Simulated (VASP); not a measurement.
# As: relaxation of cell and atoms with PBE

The system is As.

```
As
1.0
     4.83686    0.00000    0.00000
    -0.51959    4.22474    0.00000
     0.94426   -0.74463    3.36374
As
3
Direct
  0.87086 0.57377 0.11283
  0.43953 0.15760 0.96794
  0.75873 0.83992 0.99084
```

The cell was generated, and may not be a known phase.

```yaml
Program: VASP 6.6.1
Task: relaxation of cell and atoms
Functional: PBE
Potentials_or_basis: VASP PAW PBE potentials, release 64 (As)
Cutoff: 500 eV
k_mesh: 4 × 4 × 6
Occupations: gaussian, width 0.1 eV
Spin: no spin polarisation
Dipole_correction: no
Second_try: not_converged
Further_INCAR_settings: ALGO = All; EDIFF = 1e-07; IBRION = 2; EDIFFG = -0.04; NSW = 90; ISIF = 3
```

| Quantity | Value |
| --- | --- |
| Relaxed volume | 27.91 Å³/atom |
| Relaxed cell | a = 5.432 Å, b = 7.338 Å, c = 5.329 Å, α = 139.66°, β = 37.54°, γ = 128.31° |
| Space group after relaxing (to 0.1 Å) | P1 (No. 1) |
| Pressure after relaxing | -0.1 GPa |
| Largest force after relaxing | 0.039 eV/Å |
| Band gap on the k mesh | zero (an odd number of electrons rules out a gap without spin polarisation) |

Forces on the atoms (eV/Å):
```
As   0.007 -0.037  0.009
As   0.004  0.021  0.022
As  -0.011  0.016 -0.031
```

Stress tensor (GPa, compression positive):
```
-0.19 -0.07  0.05
-0.07 -0.02 -0.05
 0.05 -0.05  0.02
```

Final structure:
```
As
1.0
     4.79031   -1.73176    1.88660
    -1.86817    6.76438   -2.14592
     2.26765   -2.46501    4.14439
As
3
Direct
  0.14917 0.95440 0.26637
  0.58181 0.27237 0.98354
  0.33814 0.34452 0.82170
```

Levels at points of the mesh, in eV from the Fermi level:
```tsv
k point	band 4	band 5	band 6	band 7	band 8	band 9	band 10	band 11
(0.00, 0.00, 0.00)	-4.34	-2.90	-1.26	-1.08	1.40	2.14	2.67	4.19
(0.50, 0.00, 0.00)	-4.24	-3.31	-2.17	-1.71	-0.86	1.52	2.09	2.40
(0.00, 0.50, 0.00)	-4.97	-2.28	-1.05	-0.88	1.47	2.05	2.91	3.80
(0.50, 0.50, 0.00)	-4.59	-4.17	-2.94	-1.83	-0.51	1.71	2.31	3.70
(0.00, 0.00, 0.50)	-4.61	-4.20	-2.98	-1.95	-0.21	1.78	2.45	3.89
(0.50, 0.00, 0.50)	-4.10	-1.39	-0.88	0.03	1.16	2.24	2.44	3.91
(0.00, 0.50, 0.50)	-4.29	-3.35	-2.07	-1.64	-0.66	1.44	2.35	2.38
(0.50, 0.50, 0.50)	-3.10	-2.53	-1.62	-0.52	0.61	1.38	2.52	3.65
```

Run time: 6.2 min on 4 MPI ranks on AMD EPYC 9R45 96-Core Processor (Zen 5), with other jobs on the host, peak memory 0.21 GiB a rank.

Caveat: the k points lie up to 0.34 Å⁻¹ apart in the final cell, too coarse for converged energies and pressures of a metal; the volume moved by over 15 % at a fixed basis, so the end points are rough; an odd number of electrons without spin polarisation forces a metal; a magnetic or distorted state may lie lower.
